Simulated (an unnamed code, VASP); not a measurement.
# Two plane-wave programs on NbCd3

```xyz
4
Lattice="4.3559 0.0000 0.0000 0.0000 4.3559 0.0000 0.0000 0.0000 4.3559" Properties=species:S:1:pos:R:3 pbc="T T T"
Nb    0.0000    0.0000    0.0000
Cd    0.0000    2.1780    2.1780
Cd    2.1780    0.0000    2.1780
Cd    2.1780    2.1780    0.0000
```

Alike in both runs: task single point; functional r2SCAN; k mesh 10 × 10 × 10; occupations gaussian, width 0.1 eV; no spin polarisation.

|  | VASP | unnamed code |
| --- | --- | --- |
| version | VASP 6.6.1 | unnamed code |
| potentials or method | VASP PAW PBE potentials, release 64 (Nb_sv, Cd) | scalar-relativistic, plane waves, PAW |
| plane-wave cutoff (eV) | 520 | 500 |
| valence electrons in the cell | 49 | 73 |

```csv
,VASP,unnamed code,unnamed code less VASP
gap on the k mesh at the Fermi level (eV),none,none,-
pressure (GPa),-4.9,-5.3,-0.39
```

VASP's potentials were made for PBE, not for r2SCAN. A gap of «none» marks a metal or a gap that the smearing closes. VASP's potentials hold 49 valence electrons a cell and the unnamed code's 73, so a difference there can come from the potentials and not from the codes.

Time and hardware:

|  | VASP | unnamed code |
| --- | --- | --- |
| wall time | not given | 20 s |
| run on | 1 core | 1 thread |
| processor | Intel Xeon Platinum 8259CL (Skylake/Cascade Lake) | not recorded |
| launch command | `mpirun -np 1 vasp_std > vasp.out` | `dft run input.yaml --threads 1 --pin off --max-ram 2560MiB --backend cpu --events-out ev --progress --plain --runs-dir out` |

Each run was timed once on a shared host, so it is rough. A run may also have computed things that aren't shown. The unnamed code was a development build. These times show the scale of the cost.
